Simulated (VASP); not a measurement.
Set up this calculation in VASP 6.6.1, as the native input.

```yaml
Task: single point
Functional: PBEsol
Potentials_or_basis: VASP PAW PBE potentials, release 64 (Mg, Se)
Cutoff: 600 eV
k_mesh: 6 × 6 × 6
Occupations: gaussian, width 0.01 eV
Spin: no spin polarisation
Dipole_correction: no
Further_INCAR_settings: ALGO = Normal; EDIFF = 1e-06; NBANDS = 11
```

The structure of MgSe (ae) lies in POSCAR:

```
MgSe
1.0
    0.0000000000      2.9685313219      2.9685313219
    2.9685313219      0.0000000000      2.9685313219
    2.9685313219      2.9685313219      0.0000000000
Mg Se
1 1
Direct
    0.0000000000      0.0000000000      0.0000000000
    0.2500000000      0.2500000000      0.2500000000
```

These files were run (other wordings do the same):

INCAR

```
PREC = Accurate
ENCUT = 600
EDIFF = 1E-6
ISMEAR = 0
SIGMA = 0.01
LREAL = F
LASPH = T
NELM = 120
ALGO = Normal
ISIF = 2
LWAVE = F
LCHARG = F
GGA = PS
NBANDS = 11
GGA_COMPAT = F
```

KPOINTS

```
regular mesh
0
Gamma
  6 6 6
```

Potentials or basis: VASP PAW PBE potentials, release 64 (Mg, Se).

Launch:

```bash
$ cat potpaw_PBE.64/Mg/POTCAR potpaw_PBE.64/Se/POTCAR > POTCAR
$ mpirun -np 1 vasp_std > vasp.out
```

Results of the run:

```json
{
  "Pressure": "0.0 GPa",
  "Band gap on the k mesh": "2.52 eV, direct"
}
```

Caveat: the PAW data sets were made with another functional, which shifts forces and pressure a little.

Run time: 7.7 s on 1 thread of Intel(R) Xeon(R) Platinum 8559C (Emerald Rapids), on a shared host, peak memory 0.2 GiB.
